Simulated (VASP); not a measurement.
A run of VASP 6.6.1 is set up as follows.

INCAR

```
PREC     = Accurate       # precision mode
ENCUT    = 520            # plane-wave cutoff, eV
EDIFF    = 1E-6           # SCF threshold, eV
ISMEAR   = 0              # smearing method
SIGMA    = 0.02           # smearing width, eV
LREAL    = False          # projectors in reciprocal space
LASPH    = True           # aspherical terms in the spheres
NELM     = 120            # most SCF steps
ALGO     = Normal         # electronic algorithm
ISIF     = 2              # what is computed and relaxed
LWAVE    = False          # write WAVECAR
LCHARG   = True           # write CHGCAR
LDIPOL   = True         
IDIPOL   = 3            
DIPOL    = 0.5 0.5 0.500
GGA      = PE             # functional
IVDW     = 12             # dispersion correction
LELF     = True           # ELF
LVHAR    = True         
LVACPOTAV= True         
NBANDS   = 18             # bands
GGA_COMPAT= False        
NELMDL   = -8
```

File KPOINTS:

```
regular mesh
0
Gamma
  9 9 1
```

POSCAR

```
HfO2
1.0
    3.1129425298      0.0000000000      0.0000000000
   -1.5564712649      2.6958873114      0.0000000000
    0.0000000000      0.0000000000     32.0000000000
Hf O
1 2
Direct
    0.0000000000      0.0000000000      0.5000000000
    0.3333333333      0.6666666667      0.5323377842
    0.6666666667      0.3333333333      0.4676622158
```

Potentials or basis: VASP PAW PBE potentials, release 64 (Hf_pv, O).

Command:

```console
$ cat potpaw_PBE.64/Hf_pv/POTCAR potpaw_PBE.64/O/POTCAR > POTCAR
$ mpirun -np 1 vasp_std > vasp.out
```

(1) What does it give for the ionisation potential of the upper face?

(2) Estimate the dispersion energy per atom.

(3) Estimate the band gap on the k mesh.

Results:

(1) 8.35 eV.

(2) -0.116 eV.

(3) 4.76 eV (least direct gap 5.07 eV).

Caveat: the cell differs from its parent crystal (biaxial strain -0.040, then relaxed in part); spin-orbit coupling is left out, which moves the levels of the heavy elements.

Run time: the PBE+D3(BJ) single point behind this (3 atoms in its input) took 1.9 min on one MPI rank of Intel Xeon (Emerald Rapids). The host was shared with other jobs, which can slow a run.
